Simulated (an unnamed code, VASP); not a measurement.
## Al5N: VASP beside the unnamed code

File INCAR:

```
SYSTEM = Al5N
ALGO     = Normal         ! electronic algorithm
EDIFF    = 1E-7           ! SCF threshold, eV
EDIFFG   = -0.04          ! ionic threshold
ENCUT    = 600            ! plane-wave cutoff, eV
GGA      = PE             ! functional
IBRION   = 2              ! ionic algorithm
ISIF     = 3              ! what is computed and relaxed
ISMEAR   = 0              ! smearing method
ISPIN    = 2              ! spin polarisation
LASPH    = .True.         ! aspherical terms in the spheres
LCHARG   = .False.        ! write CHGCAR
LORBIT   = 11             ! projections on sites
LREAL    = .False.        ! projectors in reciprocal space
LWAVE    = .False.        ! write WAVECAR
MAGMOM   = 0 0 0 0 0 1    ! initial moments
NELM     = 150            ! most SCF steps
NSW      = 90             ! ionic steps
PREC     = Accurate       ! precision mode
SIGMA    = 0.1            ! smearing width, eV
```

Contents of KPOINTS:

```
k-points
0
Gamma
  6 6 4
  0 0 0
```

The input POSCAR:

```
Al5N
1.0
    5.0753162700      0.0000000000      0.0000000000
   -2.5376581400      4.3953528200      0.0000000000
    0.0000000000      0.0000000000      4.2252214400
Al N
5 1
Direct
    0.0000000000      0.5000000000      0.5000000000
    0.3333333300      0.6666666700      0.0000000000
    0.6666666700      0.3333333300      0.0000000000
    0.5000000000      0.0000000000      0.5000000000
    0.5000000000      0.5000000000      0.5000000000
    0.0000000000      0.0000000000      0.0000000000
```

Input for the unnamed code:

```yaml
crystal:
  lattice:
    - [5.07531627, 0.0, 0.0]
    - [-2.53765814, 4.39535282, 0.0]
    - [0.0, 0.0, 4.22522144]
  atoms:
    - { symbol: Al, position: [0.0, 0.5, 0.5] }
    - { symbol: Al, position: [0.33333333, 0.66666667, 0.0] }
    - { symbol: Al, position: [0.66666667, 0.33333333, 0.0] }
    - { symbol: Al, position: [0.5, 0.0, 0.5] }
    - { symbol: Al, position: [0.5, 0.5, 0.5] }
    - { symbol: "N", position: [0.0, 0.0, 0.0], spin: 1.0 }
basis:
  ecutwfc: 420
kpoints:
  mp_grid: { grid: [6, 6, 4] }
hamiltonian:
  xc: pbe
scf:
  occupations: { method: gaussian, width: 0.1 }
  lower_state_search: "off"
output:
  forces: true
  stress: true
  eigenvalues: true
  populations: true
magnetization:
  spin_polarized: true
relax:
  adjacent_minimum: "off"
  f_tol: 0.04
  max_steps: 70
  cell: { stress_tol: 0.4 }
```

Change from the starting cell: species swapped into the DyRh5 type (P6/mmm, No. 191).

Alike in both runs: task relaxation of cell and atoms; functional PBE; k mesh 6 × 6 × 4; occupations gaussian, width 0.1 eV; collinear spin.

```csv
,VASP,unnamed code
version,VASP 6.6.1,unnamed code
potentials or method,"VASP PAW PBE potentials, release 64 (Al, N), cutoff 600 eV","scalar-relativistic, plane waves, PAW"
valence electrons in the cell,20,20
```

The unnamed code gave:

| Item | Value |
| --- | --- |
| gap on the k mesh at the Fermi level, each at its own relaxed structure (eV) | none |
| net moment per atom (μB) | 0.28 |
| size of the moment on the site where the two differ most (μB) | 1.58 |
| relaxed volume (Å³/atom) | 18.21 |
| relaxed length of the cell vector where the two differ most in proportion (Å) | 4.618 |

Estimate VASP's values.

gap on the k mesh at the Fermi level, each at its own relaxed structure (eV): none; net moment per atom (μB): 0.28; size of the moment on the site where the two differ most (μB): 1.14; relaxed volume (Å³/atom): 18.22; relaxed length of the cell vector where the two differ most in proportion (Å): 4.620.

Site moments also hang on the region over which each program counts them. A gap of «none» marks a metal or a gap that the smearing closes.

The k mesh is coarse, so the values compare programs but aren't converged. Noted on VASP's run: the volume moved by over 15 %.

Time and hardware:

- unnamed code: 43 s of wall time on 1 thread of an Intel Xeon at 2.7 GHz, started by `dft run input.yaml --threads 1 --pin off --max-ram 2560MiB --backend cpu --events-out ev --progress --plain --runs-dir out`.

Each time is that of a single run on a shared host, so it is rough. The unnamed code's time covers its whole relaxation, of 7 steps. The unnamed code was a development build. These times show the scale of the cost.
